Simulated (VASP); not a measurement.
Here is a VASP 6.6.1 calculation.

Contents of POSCAR:

```
Fe
1.0
   -1.3650158294      1.3650158294      1.3650158294
    1.3650158294     -1.3650158294      1.3650158294
    1.3650158294      1.3650158294     -1.3650158294
Fe
1
Direct
    0.0000000000      0.0000000000      0.0000000000
```

File INCAR.step1:

```
PREC = Accurate ; ENCUT = 660
ISMEAR = -1 ; SIGMA = 0.6
LREAL = False ; LASPH = True
NELM = 120 ; NBANDS = 10
GGA = PE ; ALGO = Normal
EDIFF = 1E-5 ; LWAVE = True
LCHARG = False ; GGA_COMPAT = False
```

Contents of INCAR.step2:

```
PREC = Accurate ; ENCUT = 660
EDIFF = 1E-6 ; ISMEAR = -1
SIGMA = 0.6 ; LREAL = False
LASPH = True ; NELM = 120
ALGO = Normal ; ISIF = 2
LWAVE = False ; LCHARG = False
METAGGA = R2SCAN ; LMIXTAU = True
NBANDS = 10 ; ISTART = 1
GGA_COMPAT = False
```

KPOINTS

```
Automatic mesh
0
Gamma
  16 16 16
```

Potentials or basis: VASP PAW PBE potentials, release 64 (Fe).

Run with:

```sh
$ cat potpaw_PBE.64/Fe/POTCAR > POTCAR
$ cp INCAR.step1 INCAR
$ mpirun -np 1 vasp_std > vasp.out
$ cp INCAR.step2 INCAR
$ mpirun -np 1 vasp_std > vasp.out
```

Task: What does it give for the pressure?

Result: 16.7 GPa.

Task: Predict the band gap on the k mesh.

Result: Zero (band 4 reaches 8.15 eV, above the bottom of band 5 at 6.01 eV).

Caveat: the PAW data sets were made with another functional, which shifts forces and pressure a little; the run has no spin polarisation. Spin polarisation is off, so any magnetic state and its effect on volume and gap are missing.

Timing: the r2SCAN single point behind this took 34 s on one MPI rank of Intel Xeon Platinum 8559C (Emerald Rapids). The host was shared, so the time is rough.
